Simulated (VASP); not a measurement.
Input of a VASP 6.6.1 run:

Contents of INCAR:

```
SYSTEM = C
ALGO     = Normal         ! electronic algorithm
EDIFF    = 1E-8           ! SCF threshold, eV
ENCUT    = 600            ! plane-wave cutoff, eV
IBRION   = 6              ! ionic algorithm
ISIF     = 3              ! what is computed and relaxed
ISMEAR   = 0              ! smearing method
LASPH    = .TRUE.         ! aspherical terms in the spheres
LCHARG   = .FALSE.        ! write CHGCAR
LREAL    = .FALSE.        ! projectors in reciprocal space
LWAVE    = .FALSE.        ! write WAVECAR
NBANDS   = 16             ! bands
NELM     = 100            ! most SCF steps
NFREE    = 2            
NSW      = 1              ! ionic steps
POTIM    = 0.015          ! step
PREC     = Accurate       ! precision mode
SIGMA    = 0.01           ! smearing width, eV
```

KPOINTS

```
k-points
0
G
  10 10 4
  0 0 0
```

Contents of POSCAR:

```
C
1.0
    2.4324024664      0.0000000000      0.0000000000
   -1.2162012332      2.1065223281      0.0000000000
    0.0000000000      0.0000000000      5.9643600648
C
4
Direct
    0.0000000000      0.0000000000      0.0025000000
    0.0000000000      0.0000000000      0.5025000000
    0.3333333333      0.6666666667      0.0025000000
    0.6666666667      0.3333333333      0.5025000000
```

Potentials or basis: VASP PAW LDA potentials, release 64 (C).

Command:

```sh
$ cat potpaw_LDA.64/C/POTCAR > POTCAR
$ mpirun -np 1 vasp_std > vasp.out
```

Q: What does it give for the Voigt bulk modulus?

A: 348 GPa.

Q: Predict the highest phonon frequency at Γ.

A: 1641 cm⁻¹.

Phonon frequencies in cm⁻¹ (negative: imaginary):
```
              q point                                  frequencies
(0.000, 0.000, 0.000)  0 0 0 73 73 224 869 884 1624 1624 1641 1641
```

Note on the elastic constants: the pressures along x, y and z are 7.8, 7.8 and 6.6 GPa, from the first "in kB" line of OUTCAR. With IBRION = 6, VASP's tables follow a convention in which the nine constants of the upper-left block (C11, C12, …, C33) lack the cell's pressure, while stability, moduli and sound speeds follow from the slopes of stress against strain, which include it. So each of those nine had the mean of the pressures along its two axes added, and the others, such as C44, are unchanged. For a stress that isn't hydrostatic this is approximate, and the constants may still be off by about 1.2 GPa. That makes C11 1247 GPa in place of 1239, and the Voigt bulk modulus 348 GPa in place of 340.

Caveat: the cell is under stress, which shifts elastic constants.

Time and hardware: the LDA elastic-constant run behind this (4 atoms in its input) took 6.3 min of wall time on one MPI rank of Intel Xeon Platinum 8488C (Sapphire Rapids). The host was shared with other jobs.
